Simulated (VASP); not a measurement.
A run of VASP 6.6.1:

The input POSCAR:

```
Ti
1.0
    0.0000000000      2.0564785073      2.0564785073
    2.0564785073      0.0000000000      2.0564785073
    2.0564785073      2.0564785073      0.0000000000
Ti
1
Direct
    0.0000000000      0.0000000000      0.0000000000
```

File INCAR.step1:

```
SYSTEM = Ti
  PREC = Accurate
  ENCUT = 440
  ISMEAR = -1
  SIGMA = 0.05
  LREAL = .False.
  LASPH = .True.
  NELM = 120
  NBANDS = 12
  GGA = PE
  ALGO = Normal
  EDIFF = 1E-5
  LWAVE = .True.
  LCHARG = .False.
  GGA_COMPAT = .False.
```

The input INCAR.step2:

```
SYSTEM = Ti
  PREC = Accurate
  ENCUT = 440
  EDIFF = 1E-8
  ISMEAR = -1
  SIGMA = 0.05
  LREAL = .False.
  LASPH = .True.
  NELM = 120
  ALGO = Normal
  ISIF = 2
  LWAVE = .False.
  LCHARG = .False.
  METAGGA = R2SCAN
  LMIXTAU = .True.
  LEFG = .True.
  NBANDS = 12
  ISTART = 1
  GGA_COMPAT = .False.
```

KPOINTS

```
regular mesh
0
Gamma
  14 14 14
  0 0 0
```

Potentials or basis: VASP PAW PBE potentials, release 64 (Ti_sv).

The run is started by

```bash
$ cat potpaw_PBE.64/Ti_sv/POTCAR > POTCAR
$ cp INCAR.step1 INCAR
$ mpirun -np 1 vasp_std > vasp.out
$ cp INCAR.step2 INCAR
$ mpirun -np 1 vasp_std > vasp.out
```

Hardware: 1 thread of Intel Xeon 6975P-C (shared host).

**Question.** How long does it take, and how much memory?

**Answer.** It took 50 s on 1 thread of Intel Xeon 6975P-C, with other jobs on the host, peak memory 0.14 GiB. Counts: k points 104.
